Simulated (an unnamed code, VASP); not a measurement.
# Two plane-wave programs on SiO2

```
Si O
1.0
    -2.83790    2.83790    5.66021
     2.83790   -2.83790    5.66021
     2.83790    2.83790   -5.66021
Si O
4 8
Direct
  0.87500 0.26362 0.88862
  0.01362 0.62500 0.88862
  0.73638 0.12500 0.11138
  0.37500 0.98638 0.11138
  0.63373 0.13373 0.50000
  0.46788 0.96788 0.93575
  0.03212 0.53212 0.06425
  0.11627 0.11627 0.00000
  0.88373 0.88373 0.00000
  0.86627 0.36627 0.50000
  0.28212 0.71788 0.00000
  0.71788 0.28212 0.00000
```

Alike in both runs: task relaxation of cell and atoms; functional PBE; dispersion D4; k mesh 7 × 7 × 7; occupations fermi-dirac, width 0.05 eV; no spin polarisation.

```csv
,VASP,unnamed code
version,VASP 6.6.1,unnamed code
potentials or method,"VASP PAW PBE potentials, release 64 (Si, O)",unnamed-code PAW
plane-wave cutoff (eV),600,420
valence electrons in the cell,64,64
```

|  | VASP | unnamed code | unnamed code less VASP |
| --- | --- | --- | --- |
| gap on the k mesh at the Fermi level, each at its own relaxed structure (eV) | 4.85 | 4.85 | +0.002 |
| relaxed volume (Å³/atom) | 14.79 | 14.84 | +0.054 |
| relaxed length of the cell vector where the two differ most in proportion (Å) | 6.898 | 6.901 | +0.0028 |

Noted on the unnamed code's run: odd divisions of the mesh miss points on the zone boundary, where band edges often lie, so the gap on the mesh can be too wide; the plane-wave basis is chosen anew once the cell has moved, so the energies of steps on either side of that aren't comparable.

Cost of the runs:

- unnamed code: 57 s of wall time on 4 threads of an Arm Neoverse V2, started by `dft run input.yaml --threads 4 --pin off --max-ram 11264MiB --backend cpu --events-out ev --progress --plain --runs-dir out`.

Each run was timed once on a shared host, so it is rough. The unnamed code's time covers its whole relaxation, of 8 steps. The unnamed code was a development build. These times show the scale of the cost.
